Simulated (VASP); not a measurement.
# SrO (P1) in VASP: relaxation of cell and atoms with PBE

Aim: the relaxation of cell and atoms of SrO with PBE.

Program: VASP 6.6.1. These are calculated values, not measurements. Logs are shortened: lines on timing, memory, paths and dates and some standing lists are left out, and cuts for length are marked.

### Step 1. The cell of the first run

The typed cell holds 8 atoms: a = 3.711 Å, b = 6.551 Å, c = 7.382 Å, α = 90.97°, β = 89.78°, γ = 88.51°.

### Step 2. Relaxation of cell and atoms, PBE

Input file INCAR:

```
PREC = Accurate
ENCUT = 600
EDIFF = 1E-6
ISMEAR = 0
SIGMA = 0.1
LREAL = F
LASPH = T
NELM = 60
ALGO = Normal
ISIF = 3
LWAVE = F
LCHARG = F
GGA = PE
IBRION = 2
NSW = 80
EDIFFG = -0.025
```

Input file KPOINTS:

```
Automatic mesh
0
Gamma
  4 2 2
```

Input file POSCAR:

```
SrO
1.0
   -3.7111390344     -0.0071534627     -0.0477656987
   -0.0863914718      0.0559889952     -6.5500441629
   -0.0143069254     -7.3816210296      0.0619124416
Sr O
4 4
Direct
    0.5155193417      0.7491614251      0.7341917184
    0.4970337608      0.7813418888      0.2688059069
    0.4781099793      0.2527941266      0.7493465432
    0.5624669462      0.2584611877      0.2289524859
   -0.0377159121      0.9871349367      0.7711612095
    0.0627271025      0.9924002602      0.2622486311
    0.4727078139      0.5194788991      0.4789667220
    0.4491509676      0.4592272757      0.0063267831
```

Potentials or basis: VASP PAW PBE potentials, release 64 (Sr_sv, O).

The run is started by

```sh
$ cat potpaw_PBE.64/Sr_sv/POTCAR potpaw_PBE.64/O/POTCAR > POTCAR
$ mpirun -np 1 vasp_std > vasp.out
```

OUTCAR:

```text
PREC = Accurate
   ENCUT = 600
   EDIFF = 1E-6
   ISMEAR = 0
   LREAL = F
   LASPH = T
   NELM = 60
   ISIF = 3
   GGA = PE
   IBRION = 2
   NSW = 80
   EDIFFG = -0.025

 ion  position               nearest neighbor table
   1  0.516  0.749  0.734-   5 2.32   7 2.40   5 2.56   8 2.80   3 3.26   3 3.30   2 3.45   2 3.95
                             3 4.77   4 4.88   4 4.91   4 4.91   3 4.93   3 5.00   2 5.01   4 5.05
   2  0.497  0.781  0.269-   6 2.10   7 2.34   6 2.54   8 2.85   4 3.16   4 3.44   1 3.45   1 3.95
                             4 4.62   3 4.66   4 4.94   3 4.96   3 5.00   1 5.01   4 5.11   1 5.12
   3  0.478  0.253  0.749-   8 2.31   5 2.48   5 2.63   7 2.67   1 3.26   1 3.30   4 3.56   4 3.85
                             2 4.66   1 4.77   4 4.90   1 4.93   2 4.96   2 5.00   1 5.00   1 5.11
   4  0.562  0.258  0.229-   8 2.16   7 2.51   6 2.53   6 2.59   2 3.16   2 3.44   3 3.56   3 3.85
                             2 4.62   1 4.88   3 4.90   1 4.91   1 4.91   2 4.94   1 5.05   2 5.11
   5  0.962  0.987  0.771-   1 2.32   3 2.48   1 2.56   3 2.63
   6  0.063  0.992  0.262-   2 2.10   4 2.53   2 2.54   4 2.59
   7  0.473  0.519  0.479-   2 2.34   1 2.40   4 2.51   3 2.67
   8  0.449  0.459  0.006-   4 2.16   3 2.31   1 2.80   2 2.85

  LATTYP: Found a triclinic cell.
 ALAT       =     7.4446226962
 B/A-ratio  =     0.4985414924
 C/A-ratio  =     0.9915740303
 COS(alpha) =     0.0037573368
 COS(beta)  =     0.0167503884
 COS(gamma) =     0.4756291067

  Lattice vectors:

 A1 = (  -3.6247475626,  -0.0631424579,   6.5022784642)
 A2 = (  -3.7111390344,  -0.0071534627,  -0.0477656987)
 A3 = (  -0.0143069254,  -7.3816210296,   0.0619124416)

Analysis of symmetry for initial positions (statically):
=====================================================================
 Subroutine PRICEL returns:
 Original cell was already a primitive cell.

 Routine SETGRP: Setting up the symmetry group for a
 triclinic supercell.

 Subroutine GETGRP returns: Found  1 space group operations
 (whereof  1 operations were pure point group operations)
 out of a pool of  2 trial point group operations.

The static configuration has the point symmetry C_1 .

Analysis of symmetry for dynamics (positions and initial velocities):
=====================================================================
 Subroutine PRICEL returns:
 Original cell was already a primitive cell.

 Routine SETGRP: Setting up the symmetry group for a
 triclinic supercell.

 Subroutine GETGRP returns: Found  1 space group operations
 (whereof  1 operations were pure point group operations)
 out of a pool of  2 trial point group operations.

The dynamic configuration has the point symmetry C_1 .

 Subroutine INISYM returns: Found  1 space group operations
 (whereof  1 operations are pure point group operations),
 and found     1 'primitive' translations

----------------------------------------------------------------------------------------

                                     Primitive cell

  volume of cell :     179.3893

  direct lattice vectors                    reciprocal lattice vectors
    -3.711139034 -0.007153463 -0.047765699    -0.269505927  0.000552205  0.003559355
    -0.086391472  0.055988995 -6.550044163     0.001967961 -0.001284631 -0.152707664
    -0.014306925 -7.381621030  0.061912442     0.000276103 -0.135481877 -0.001161725

  length of vectors
     3.711453309  6.550853135  7.381894531     0.269529996  0.152725747  0.135487139

  position of ions in fractional coordinates (direct lattice)
     0.515519342  0.749161425  0.734191718
     0.497033761  0.781341889  0.268805907
     0.478109979  0.252794127  0.749346543
     0.562466946  0.258461188  0.228952486
     0.962284088  0.987134937  0.771161210
     0.062727102  0.992400260  0.262248631
     0.472707814  0.519478899  0.478966722
     0.449150968  0.459227276  0.006326783

  ion indices of the primitive-cell ions
   primitive index   ion index
                 1           1
                 2           2
                 3           3
                 4           4
                 5           5
                 6           6
                 7           7
                 8           8

----------------------------------------------------------------------------------------

 KPOINTS: Automatic mesh

Automatic generation of k-mesh.
 Grid dimensions read from file:
 generate k-points for:    4    2    2

 Generating k-lattice:

  Cartesian coordinates                     Fractional coordinates (reciprocal lattice)
    -0.067376482  0.000138051  0.000889839     0.250000000  0.000000000  0.000000000
     0.000983981 -0.000642316 -0.076353832     0.000000000  0.500000000  0.000000000
     0.000138051 -0.067740939 -0.000580862     0.000000000  0.000000000  0.500000000

  Length of vectors
     0.067382499  0.076362873  0.067743570

  Shift w.r.t. Gamma in fractional coordinates (k-lattice)
     0.000000000  0.000000000  0.000000000

 Subroutine IBZKPT returns following result:
 ===========================================

 Found     12 irreducible k-points:

 Following reciprocal coordinates:
            Coordinates               Weight
  0.000000  0.000000  0.000000      1.000000
  0.250000  0.000000  0.000000      2.000000
  0.500000  0.000000  0.000000      1.000000
  0.000000  0.500000  0.000000      1.000000
  0.250000  0.500000  0.000000      2.000000
  0.500000  0.500000  0.000000      1.000000
  0.000000  0.000000  0.500000      1.000000
  0.250000 -0.000000  0.500000      2.000000
  0.500000 -0.000000  0.500000      1.000000
 -0.000000  0.500000  0.500000      1.000000
  0.250000  0.500000  0.500000      2.000000
  0.500000  0.500000  0.500000      1.000000
   k-points           NKPTS =     12   k-points in BZ     NKDIM =     12   number of bands    NBANDS=     38
   number of dos      NEDOS =    301   number of ions     NIONS =      8
   total plane-waves  NPLWV =  97200
   dimension x,y,z NGX =    30 NGY =   54 NGZ =   60
   dimension x,y,z NGXF=    60 NGYF=  108 NGZF=  120
   ions per type =               4   4
   NGX,Y,Z   is equivalent  to a cutoff of  13.44, 13.70, 13.51 a.u.
   NGXF,Y,Z  is equivalent  to a cutoff of  26.88, 27.41, 27.02 a.u.
 SYSTEM =  unknown system
   PREC   = accura    normal or accurate (medium, high low for compatibility)
   ISTART =      0    job   : 0-new  1-cont  2-samecut
   ICHARG =      2    charge: 1-file 2-atom 10-const
   ISPIN  =      1    spin polarized calculation?
   LNONCOLLINEAR =      F non collinear calculations
   LSORBIT =      F    spin-orbit coupling
   LASPH  =      T    aspherical Exc in radial PAW
   ENCUT  =  600.0 eV  44.10 Ry    6.64 a.u.   7.41 13.08 14.74*2*pi/ulx,y,z
   NELM   =     60;   NELMIN=  2; NELMDL= -5     # of ELM steps
   EDIFF  = 0.1E-05   stopping-criterion for ELM
   LREAL  =      F    real-space projection
   EDIFFG = -.3E-01   stopping-criterion for IOM
   NSW    =     80    number of steps for IOM
   IBRION =      2    ionic relax: 0-MD 1-quasi-New 2-CG
   NFREE  =      1    steps in history (QN), initial steepest desc. (CG)
   ISIF   =      3    stress and relaxation
   ISYM   =      2    0-nonsym 1-usesym 2-fastsym
   POTIM  = 0.5000    time-step for ionic-motion
   TEBEG  =    0.0;   TEEND  =   0.0 temperature during run
   PSTRESS=    0.0 pullay stress
   NELECT =      64.0000    total number of electrons
   NUPDOWN=      -1.0000    fix difference up-down
   EMIN   =  10.00;   EMAX   =-10.00  energy-range for DOS
   EFERMI =   0.00;   METHOD = LEGACY
   ISMEAR =     0;   SIGMA  =   0.10  broadening in eV -4-tet -1-fermi 0-gaus
   EFERMI_NEDOS =   21; number of points for ismear=-14 and -15
   IALGO  =     38    algorithm
   IMIX   =      4    mixing-type and parameters
     AMIX     =   0.40;   BMIX     =  1.00
     AMIX_MAG =   1.60;   BMIX_MAG =  1.00
  volume/ion in A,a.u.               =      22.42       151.32
  Fermi-wavevector in a.u.,A,eV,Ry     =   1.161099  2.194159 18.342712  1.348151
  Thomas-Fermi vector in A             =   2.297675
   LORBIT       =      0    0 simple, 1 ext, 2 COOP (PROOUT), +10 PAW based schemes
   GGA     = PE    functional components
   LHFCALC =     F    Hartree Fock is set to
   AEXX    =    0.0000 exact exchange contribution
   IVDW    =     0    specifies the selected vdW correction
   LEPSILON=     F    determine dielectric tensor
   LRPA    =     F    only Hartree local field effects (RPA)
 conjugate gradient relaxation of ions
 non-spin polarized calculation
 Gauss-broadening in eV      SIGMA  =   0.10
  energy-cutoff  :      600.00
  volume of cell :      179.39
 maximum number of plane-waves:      6008
 NGX is ok and might be reduce to    30

--------------------------------------- Ionic step        1  -------------------------------------------

 number of electron      64.0000007 magnetization

 Free energy of the ion-electron system (eV)
  ---------------------------------------------------
  ext. energy  EPLUGINS =         0.00000000
  ---------------------------------------------------
  free energy    TOTEN  =       -43.89438218 eV

  energy without entropy =      -43.89438218  energy(sigma->0) =      -43.89438218

------------------------ aborting loop because EDIFF is reached ----------------------------------------

  FORCE on cell =-STRESS in cart. coord.  units (eV):
  Direction    XX          YY          ZZ          XY          YZ          ZX
  --------------------------------------------------------------------------------------
  -------------------------------------------------------------------------------------
  Total        1.2241879      1.4384788      4.5366441      1.0207406     -1.7025574     -2.7228552
  in kB       10.9335740     12.8474678     40.5180721      9.1165274    -15.2060296    -24.3186027
  external PRESSURE =      21.4330380 kB  Pullay stress =       0.0000000 kB
[... 107 lines left out ...]
  FREE ENERGIE OF THE ION-ELECTRON SYSTEM (eV)
  ---------------------------------------------------
  free  energy   TOTEN  =       -44.6175346743 eV

  energy  without entropy=      -44.6175346743  energy(sigma->0) =      -44.61753467

 E-fermi :   1.4683     XC(G=0):  -8.9660

 val. band max:        0.9935323190   @ k =   0.0000   0.0000   0.0000
 cond. band min:       3.1060092667   @ k =   0.0000   0.0000   0.0000
 fundamental gap:      2.1124769476
 Fermi energy:         1.4683127302

 k-point     1 :       0.0000    0.0000    0.0000
  band No.  band energies     occupation
      1     -32.3499      2.00000
      2     -32.1342      2.00000
      3     -32.0894      2.00000
      4     -32.0160      2.00000
      5     -16.0533      2.00000
      6     -15.6470      2.00000
[... 481 lines left out ...]
     37       6.3716      0.00000
     38       6.6715      0.00000

[... ionic steps 4 to 47 ...]

--------------------------------------- Ionic step       48  -------------------------------------------

 number of electron      63.9999995 magnetization

------------------------ aborting loop because EDIFF is reached ----------------------------------------
[... 79 lines left out ...]
--------------------------------------- Ionic step       50  -------------------------------------------

 number of electron      63.9999994 magnetization

 Free energy of the ion-electron system (eV)
  ---------------------------------------------------
  ext. energy  EPLUGINS =         0.00000000
  ---------------------------------------------------
  free energy    TOTEN  =       -48.17258375 eV

  energy without entropy =      -48.17258375  energy(sigma->0) =      -48.17258375

 E-fermi :   2.0431     XC(G=0):  -9.8784

 val. band max:        1.5568367035   @ k =   0.0000   0.0000   0.0000
 cond. band min:       4.7731959289   @ k =   0.5000   0.0000   0.0000
 fundamental gap:      3.2163592254
 Fermi energy:         2.0431069367

 k-point     1 :       0.0000    0.0000    0.0000
  band No.  band energies     occupation
      1     -30.9822      2.00000
      2     -30.8642      2.00000
      3     -30.8456      2.00000
      4     -30.8446      2.00000
      5     -15.0105      2.00000
      6     -14.5359      2.00000
[... 516 lines left out ...]
  FREE ENERGIE OF THE ION-ELECTRON SYSTEM (eV)
  ---------------------------------------------------
  free  energy   TOTEN  =       -48.1725837474 eV

  energy  without entropy=      -48.1725837474  energy(sigma->0) =      -48.17258375

 reached required accuracy - stopping structural energy minimisation
```

It took 52 min on 1 thread of Intel Xeon 6975P-C (Granite Rapids), shared host; peak memory 0.35 GiB.

Results:

- Free energy: -48.1726 eV
- Relaxed volume: 17.53 Å³/atom
- Relaxed cell: a = 3.657 Å, b = 6.359 Å, c = 7.317 Å, α = 106.24°, β = 60.61°, γ = 106.23°
- Space group after relaxing (to 0.1 Å): Fm-3m (No. 225)
- Energy gained by relaxing: 534.8 meV/atom
- Ionic steps: 50
- Pressure after relaxing: -0.1 GPa
- Largest force after relaxing: 0.022 eV/Å
- Band gap on the k mesh: 3.22 eV (least direct gap 3.36 eV)

Forces on the atoms (eV/Å):
```
Sr  -0.019  0.005  0.009
Sr   0.003 -0.002 -0.009
Sr   0.015 -0.001  0.009
Sr   0.006  0.003 -0.009
O    0.005 -0.009  0.001
O   -0.012  0.002 -0.004
O   -0.002  0.006 -0.001
O    0.003 -0.004  0.005
```

Step by step:
```tsv
step	energy change (eV)	largest force (eV/Å)	pressure (GPa)	volume (Å³)
1	0.0000	3.1587	2.14	179.39
3	-0.7232	0.8579	-3.10	187.74
5	-1.0212	0.6350	1.00	172.57
7	-1.1046	0.3093	0.20	173.18
9	-1.1539	0.3709	-0.62	175.64
11	-1.2305	0.3733	0.54	172.13
13	-1.2636	0.6653	1.90	168.12
15	-1.2928	0.7224	1.86	167.77
17	-1.3949	1.0012	1.65	165.82
19	-1.4043	1.1448	1.57	164.79
21	-1.6021	0.9864	-1.09	167.30
23	-1.6202	0.9365	-2.01	168.18
25	-1.8394	0.6891	-0.35	160.66
27	-1.8881	1.0146	1.05	155.62
29	-2.2057	1.0084	-0.32	153.87
31	-2.2025	1.1199	-0.56	153.22
33	-2.5249	1.0168	-0.19	148.82
35	-3.1498	1.0262	1.75	143.94
37	-3.7366	0.9868	-2.96	149.37
39	-3.9395	0.9008	0.67	141.43
41	-4.1417	0.5941	0.49	140.03
43	-4.2435	0.2418	-1.22	142.24
45	-4.2644	0.1501	0.49	139.55
47	-4.2746	0.0848	-0.05	140.24
49	-4.2777	0.0418	0.04	140.11
50	-4.2782	0.0216	-0.05	140.25
```

Final structure:
```cif
data_structure
_symmetry_space_group_name_H-M 'P 1'
_symmetry_Int_Tables_number 1
_cell_length_a 3.6566
_cell_length_b 6.3586
_cell_length_c 7.3175
_cell_angle_alpha 106.240
_cell_angle_beta 60.606
_cell_angle_gamma 106.226
_cell_volume 140.25
loop_
_atom_site_label
_atom_site_type_symbol
_atom_site_fract_x
_atom_site_fract_y
_atom_site_fract_z
_atom_site_occupancy
Sr1 Sr 0.24856 0.75023 0.87529 1
Sr2 Sr 0.24983 0.74977 0.37507 1
Sr3 Sr 0.75131 0.25028 0.62490 1
Sr4 Sr 0.75058 0.24977 0.12491 1
O1 O 0.00048 0.00010 0.74978 1
O2 O 0.99918 0.99981 0.25001 1
O3 O 0.49992 0.49992 0.50011 1
O4 O 0.50013 0.50013 0.99996 1
```

Caveat: the k points lie up to 0.52 Å⁻¹ apart in the final cell; the volume moved by over 15 % at a fixed basis, so the end points are rough.
